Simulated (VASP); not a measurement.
# Hf (P6_3/mmc) in VASP: single point with PBE+D3(BJ)

Aim: the single point of Hf with PBE+D3(BJ).

Program: VASP 6.6.1. These are calculated values, not measurements. Logs are shortened: lines on timing, memory, paths and dates and some standing lists are left out, and cuts for length are marked.

### 1 The cell of the first run

Symmetry: P6_3/mmc, No. 194, hexagonal system. The conventional cell has a = 3.171 Å, b = 3.171 Å, c = 5.016 Å, α = 90.00°, β = 90.00°, γ = 120.00°. Within 4.1 Å of Hf (site symmetry -6m2) lie 12 Hf at 3.11 to 3.17 Å.

### 2 Single point, PBE+D3(BJ)

Input file INCAR:

```
SYSTEM = Hf
PREC = Accurate
ENCUT = 500
EDIFF = 1E-6
ISMEAR = 0
SIGMA = 0.1
LREAL = .False.
LASPH = .True.
NELM = 120
ALGO = Normal
ISIF = 2
LWAVE = .False.
LCHARG = .False.
GGA = PE
IVDW = 12
NBANDS = 17
GGA_COMPAT = .False.
```

Input file KPOINTS:

```
Automatic mesh
0
Gamma
  15 15 8
  0 0 0
```

Input file POSCAR:

```
Hf
1.0
    3.1713204856      0.0000000000      0.0000000000
   -1.5856602428      2.7464441041      0.0000000000
    0.0000000000      0.0000000000      5.0162405331
Hf
2
Direct
    0.3333333333      0.6666666667      0.2500000000
    0.6666666667      0.3333333333      0.7500000000
```

Potentials or basis: VASP PAW PBE potentials, release 64 (Hf_pv).

Started as:

```console
$ cat potpaw_PBE.64/Hf_pv/POTCAR > POTCAR
$ mpirun -np 1 vasp_std > vasp.out
```

OUTCAR:

```text
SYSTEM = Hf
   PREC = Accurate
   ENCUT = 500
   EDIFF = 1E-6
   ISMEAR = 0
   LREAL = .False.
   LASPH = .True.
   NELM = 120
   ISIF = 2
   GGA = PE
   IVDW = 12
 IVDW          = 12

 ion  position               nearest neighbor table
   1  0.333  0.667  0.250-   2 3.11   2 3.11   2 3.11   2 3.11   2 3.11   2 3.11
   2  0.667  0.333  0.750-   1 3.11   1 3.11   1 3.11   1 3.11   1 3.11   1 3.11

  LATTYP: Found a hexagonal cell.
 ALAT       =     3.1713204856
 C/A-ratio  =     1.5817513732

  Lattice vectors:

 A1 = (   3.1713204856,   0.0000000000,   0.0000000000)
 A2 = (  -1.5856602428,   2.7464441041,   0.0000000000)
 A3 = (   0.0000000000,   0.0000000000,   5.0162405331)

Analysis of symmetry for initial positions (statically):
=====================================================================
 Subroutine PRICEL returns:
 Original cell was already a primitive cell.

 Routine SETGRP: Setting up the symmetry group for a
 hexagonal supercell.

 Subroutine GETGRP returns: Found 24 space group operations
 (whereof 12 operations were pure point group operations)
 out of a pool of 24 trial point group operations.

The static configuration has the point symmetry D_3d.
 The point group associated with its full space group is D_6h.

Analysis of symmetry for dynamics (positions and initial velocities):
=====================================================================
 Subroutine PRICEL returns:
 Original cell was already a primitive cell.

 Routine SETGRP: Setting up the symmetry group for a
 hexagonal supercell.

 Subroutine GETGRP returns: Found 24 space group operations
 (whereof 12 operations were pure point group operations)
 out of a pool of 24 trial point group operations.

The dynamic configuration has the point symmetry D_3d.
 The point group associated with its full space group is D_6h.

 Subroutine INISYM returns: Found 24 space group operations
 (whereof 12 operations are pure point group operations),
 and found     1 'primitive' translations

----------------------------------------------------------------------------------------

                                     Primitive cell

  volume of cell :      43.6907

  direct lattice vectors                    reciprocal lattice vectors
     3.171320486  0.000000000  0.000000000     0.315326062  0.182053587  0.000000000
    -1.585660243  2.746444104  0.000000000     0.000000000  0.364107174  0.000000000
     0.000000000  0.000000000  5.016240533     0.000000000  0.000000000  0.199352482

  length of vectors
     3.171320486  3.171320486  5.016240533     0.364107174  0.364107174  0.199352482

  position of ions in fractional coordinates (direct lattice)
     0.333333333  0.666666667  0.250000000
     0.666666667  0.333333333  0.750000000

  ion indices of the primitive-cell ions
   primitive index   ion index
                 1           1
                 2           2

----------------------------------------------------------------------------------------

 KPOINTS: Automatic mesh

Automatic generation of k-mesh.
 Grid dimensions read from file:
 generate k-points for:   15   15    8

 Generating k-lattice:

  Cartesian coordinates                     Fractional coordinates (reciprocal lattice)
     0.021021737  0.012136906  0.000000000     0.066666667  0.000000000  0.000000000
     0.000000000  0.024273812  0.000000000     0.000000000  0.066666667  0.000000000
     0.000000000  0.000000000  0.024919060     0.000000000  0.000000000  0.125000000

  Length of vectors
     0.024273812  0.024273812  0.024919060

  Shift w.r.t. Gamma in fractional coordinates (k-lattice)
     0.000000000  0.000000000  0.000000000

 Subroutine IBZKPT returns following result:
 ===========================================

 Found    135 irreducible k-points:

 Following reciprocal coordinates:
            Coordinates               Weight
  0.000000  0.000000  0.000000      1.000000
  0.066667  0.000000  0.000000      6.000000
  0.133333  0.000000  0.000000      6.000000
  0.200000 -0.000000  0.000000      6.000000
  0.266667  0.000000  0.000000      6.000000
  0.333333 -0.000000  0.000000      6.000000
[... 16 lines left out ...]
  0.333333  0.200000  0.000000     12.000000
  0.400000  0.200000  0.000000      6.000000
 [... further k-points ...]
   k-points           NKPTS =    135   k-points in BZ     NKDIM =    135   number of bands    NBANDS=     17
   number of dos      NEDOS =    301   number of ions     NIONS =      2
   total plane-waves  NPLWV =  23040
   dimension x,y,z NGX =    24 NGY =   24 NGZ =   40
   dimension x,y,z NGXF=    48 NGYF=   48 NGZF=   80
   ions per type =               2
   NGX,Y,Z   is equivalent  to a cutoff of  12.58, 12.58, 13.26 a.u.
   NGXF,Y,Z  is equivalent  to a cutoff of  25.16, 25.16, 26.51 a.u.
 SYSTEM =  Hf
   PREC   = accura    normal or accurate (medium, high low for compatibility)
   ISTART =      0    job   : 0-new  1-cont  2-samecut
   ICHARG =      2    charge: 1-file 2-atom 10-const
   ISPIN  =      1    spin polarized calculation?
   LNONCOLLINEAR =      F non collinear calculations
   LSORBIT =      F    spin-orbit coupling
   LASPH  =      T    aspherical Exc in radial PAW
   ENCUT  =  500.0 eV  36.75 Ry    6.06 a.u.   5.78  5.78  9.15*2*pi/ulx,y,z
   NELM   =    120;   NELMIN=  2; NELMDL= -5     # of ELM steps
   EDIFF  = 0.1E-05   stopping-criterion for ELM
   LREAL  =      F    real-space projection
   EDIFFG = 0.1E-04   stopping-criterion for IOM
   NSW    =      0    number of steps for IOM
   IBRION =     -1    ionic relax: 0-MD 1-quasi-New 2-CG
   NFREE  =      0    steps in history (QN), initial steepest desc. (CG)
   ISIF   =      2    stress and relaxation
   ISYM   =      2    0-nonsym 1-usesym 2-fastsym
   POTIM  = 0.5000    time-step for ionic-motion
   TEBEG  =    0.0;   TEEND  =   0.0 temperature during run
   PSTRESS=    0.0 pullay stress
   NELECT =      20.0000    total number of electrons
   NUPDOWN=      -1.0000    fix difference up-down
   EMIN   =  10.00;   EMAX   =-10.00  energy-range for DOS
   EFERMI =   0.00;   METHOD = LEGACY
   ISMEAR =     0;   SIGMA  =   0.10  broadening in eV -4-tet -1-fermi 0-gaus
   EFERMI_NEDOS =   21; number of points for ismear=-14 and -15
   IALGO  =     38    algorithm
   IMIX   =      4    mixing-type and parameters
     AMIX     =   0.40;   BMIX     =  1.00
     AMIX_MAG =   1.60;   BMIX_MAG =  1.00
  volume/ion in A,a.u.               =      21.85       147.42
  Fermi-wavevector in a.u.,A,eV,Ry     =   1.261697  2.384262 21.658834  1.591879
  Thomas-Fermi vector in A             =   2.395143
   LORBIT       =      0    0 simple, 1 ext, 2 COOP (PROOUT), +10 PAW based schemes
   GGA     = PE    functional components
   LHFCALC =     F    Hartree Fock is set to
   AEXX    =    0.0000 exact exchange contribution
   IVDW    =    12    specifies the selected vdW correction
   LEPSILON=     F    determine dielectric tensor
   LRPA    =     F    only Hartree local field effects (RPA)
 non-spin polarized calculation
 Gauss-broadening in eV      SIGMA  =   0.10
  energy-cutoff  :      500.00
  volume of cell :       43.69
 maximum number of plane-waves:      1130
 NGX is ok and might be reduce to    24

 number of electron      19.9999998 magnetization

 Free energy of the ion-electron system (eV)
  ---------------------------------------------------
  ext. energy  EPLUGINS =         0.00000000
  ---------------------------------------------------
  free energy    TOTEN  =       -19.84244701 eV

  energy without entropy =      -19.83520892  energy(sigma->0) =      -19.83882796

 E-fermi :   5.0918     XC(G=0): -11.3920

 val. band max:        5.0884561008   @ k =   0.1333   0.0667   0.3750
 cond. band min:       5.1110330421   @ k =   0.0667   0.0000   0.5000
 fundamental gap:      0.0225769413
 Fermi energy:         5.0918006937

 k-point     1 :       0.0000    0.0000    0.0000
  band No.  band energies     occupation
      1     -25.9763      2.00000
      2     -25.1692      2.00000
      3     -25.1692      2.00000
      4     -25.0371      2.00000
      5     -25.0313      2.00000
      6     -25.0313      2.00000
[... 9 lines left out ...]
     16       7.7715      0.00000
     17      10.5465      0.00000

 k-point     2 :       0.0667    0.0000    0.0000
  band No.  band energies     occupation
      1     -25.9638      2.00000
      2     -25.1960      2.00000
      3     -25.1782      2.00000
      4     -25.0597      2.00000
      5     -25.0429      2.00000
      6     -25.0348      2.00000
[... 9 lines left out ...]
     16       7.6364      0.00000
     17      10.6615      0.00000

 k-point     3 :       0.1333    0.0000    0.0000
  band No.  band energies     occupation
      1     -25.9274      2.00000
      2     -25.2718      2.00000
      3     -25.2031      2.00000
      4     -25.1385      2.00000
      5     -25.0601      2.00000
      6     -25.0453      2.00000
[... 9 lines left out ...]
     16       7.6109      0.00000
     17      10.9156      0.00000

 k-point     4 :       0.2000   -0.0000    0.0000
  band No.  band energies     occupation
      1     -25.8703      2.00000
      2     -25.3834      2.00000
      3     -25.2508      2.00000
      4     -25.2385      2.00000
      5     -25.0889      2.00000
      6     -25.0618      2.00000
[... 9 lines left out ...]
     16       8.1985      0.00000
     17      11.1963      0.00000
[... 343 lines left out ...]
      1     -25.6491      2.00000
      2     -25.6196      2.00000
      3     -25.5744      2.00000
      4     -25.3783      2.00000
      5     -25.2446      2.00000
      6     -25.2283      2.00000
[... 9 lines left out ...]
     16      11.2047      0.00000
     17      11.5620      0.00000

 k-point    23 :       0.3333    0.2000    0.0000
  band No.  band energies     occupation
      1     -25.7045      2.00000
      2     -25.5753      2.00000
      3     -25.5497      2.00000
      4     -25.4387      2.00000
      5     -25.2987      2.00000
      6     -25.2572      2.00000
[... 9 lines left out ...]
     16      11.1869      0.00000
     17      12.1341      0.00000

 k-point    24 :       0.4000    0.2000    0.0000
  band No.  band energies     occupation
      1     -25.7238      2.00000
      2     -25.5683      2.00000
      3     -25.5158      2.00000
      4     -25.4680      2.00000
      5     -25.3270      2.00000
      6     -25.2671      2.00000
[... 9 lines left out ...]
     16      11.1797      0.00000
     17      11.6765      0.00000

 [... further k-points ...]

------------------------ aborting loop because EDIFF is reached ----------------------------------------

 Edisp (eV)   -0.92314

 E8    (eV) :    -0.4954

  FORCE on cell =-STRESS in cart. coord.  units (eV):
  Direction    XX          YY          ZZ          XY          YZ          ZX
  --------------------------------------------------------------------------------------
  -------------------------------------------------------------------------------------
  Total      -0.11165    -0.11165    -0.13899     0.00000    -0.00000     0.00000
  in kB      -4.09430    -4.09430    -5.09682     0.00000    -0.00000     0.00000
  external pressure =       -4.43 kB  Pullay stress =        0.00 kB

 VOLUME and BASIS-vectors are now :
 -----------------------------------------------------------------------------
  energy-cutoff  :      500.00
  volume of cell :       43.69
      direct lattice vectors                 reciprocal lattice vectors
     3.171320486  0.000000000  0.000000000     0.315326062  0.182053587  0.000000000
    -1.585660243  2.746444104  0.000000000     0.000000000  0.364107174  0.000000000
     0.000000000  0.000000000  5.016240533     0.000000000  0.000000000  0.199352482

 POSITION                                       TOTAL-FORCE (eV/Angst)
 -----------------------------------------------------------------------------------
     -0.00000      1.83096      1.25406         0.000000      0.000000      0.000000
      1.58566      0.91548      3.76218        -0.000000      0.000000      0.000000
 -----------------------------------------------------------------------------------
    total drift:                                0.000000     -0.000000      0.000000

  FREE ENERGIE OF THE ION-ELECTRON SYSTEM (eV)
  ---------------------------------------------------
  free  energy   TOTEN  =       -20.7655862012 eV

  energy  without entropy=      -20.7583481104  energy(sigma->0) =      -20.76196716
```

Run time: 49 s. Hardware: 1 thread of Intel Xeon 8481C, shared host; peak memory 0.22 GiB.

What came out:

- Free energy: -20.7656 eV
- Pressure: -0.4 GPa
- Band gap on the k mesh: zero (bands 10 and 11 overlap by 1.63 eV)
- Dispersion energy per atom: -0.462 eV

Stress tensor (GPa, compression positive):
```
-0.41  0.00  0.00
 0.00 -0.41  0.00
 0.00  0.00 -0.51
```

Caveat: spin-orbit coupling is left out, which moves the levels of the heavy elements.

The gap in the log of VASP goes by the Fermi energy; the results here count the filled bands.